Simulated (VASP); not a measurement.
## TiB2: electric field gradients with PBEsol

The system is TiB2.

```
Ti B
1.0
     3.02920    0.03029    0.03029
    -1.48837    2.60822    0.01109
     0.03228    0.03228    3.22840
Ti B
1 2
Direct
  0.00000 0.00000 0.00000
  0.33333 0.66667 0.50000
  0.66667 0.33333 0.50000
```

This cell differs from its parent crystal: equal xy, yz and zx shear strains of +2 %.

```
Program                : VASP 6.6.1
Task                   : electric field gradients
Functional             : PBEsol
Potentials or basis    : VASP PAW PBE potentials, release 64 (Ti_sv, B)
Cutoff                 : 520 eV
k mesh                 : 14 × 14 × 11
Occupations            : fermi-dirac, width 0.03 eV
Spin                   : no spin polarisation
Dipole correction      : no
Further INCAR settings : ALGO = Normal; EDIFF = 1e-08; NBANDS = 16
```

```json
{
  "Pressure": "-4.5 GPa",
  "Largest force": "0.070 eV/Å",
  "Band gap on the k mesh": "zero (bands 9 and 10 overlap by 0.59 eV)",
  "Largest electric field gradient by atom": "Ti +25.4; B +4.8 V/Å²"
}
```

Forces on the atoms (eV/Å):
```
Ti   0.000  0.000  0.000
B   -0.069  0.007 -0.003
B    0.069 -0.007  0.003
```

Stress tensor (GPa, compression positive):
```
-3.46 -5.76 -5.02
-5.76 -3.50 -5.01
-5.02 -5.01 -6.40
```

Levels at points of the mesh, in eV from the Fermi level:
| k point | band 5 | band 6 | band 7 | band 8 | band 9 | band 10 | band 11 | band 12 | band 13 | band 14 |
| --- | --- | --- | --- | --- | --- | --- | --- | --- | --- | --- |
| (0.00, 0.00, 0.00) | -13.49 | -2.71 | -2.53 | -2.32 | -2.16 | 1.83 | 1.88 | 3.63 | 3.71 | 5.57 |
| (0.50, 0.00, 0.00) | -9.39 | -9.31 | -3.29 | -3.12 | -2.25 | 1.37 | 2.71 | 3.24 | 3.39 | 7.32 |
| (0.00, 0.50, 0.00) | -9.38 | -9.20 | -3.27 | -3.25 | -2.31 | 1.30 | 2.72 | 3.24 | 3.36 | 7.41 |
| (0.50, 0.50, 0.00) | -9.37 | -9.09 | -3.41 | -3.22 | -2.36 | 1.24 | 2.76 | 3.22 | 3.31 | 7.51 |

Electric field gradients, principal values (V/Å²):
```csv
atom,least,middle,greatest (by size)
1 Ti,-10.795,-14.611,25.406
2 B,-1.555,-3.238,4.793
3 B,-1.555,-3.238,4.793
```

Run time: 4.5 min on 1 thread of Intel(R) Xeon(R) Processor (Emerald Rapids), with other jobs on the host, peak memory 0.51 GiB.

Caveat: the cell differs from its parent crystal (equal xy, yz and zx shear strains of +2 %); the cell stands under tension; without QUAD_EFG the Cq values of the log hold for a quadrupole moment of 1 mb, not for the nuclei; the PAW data sets were made with another functional, which shifts forces and pressure a little.
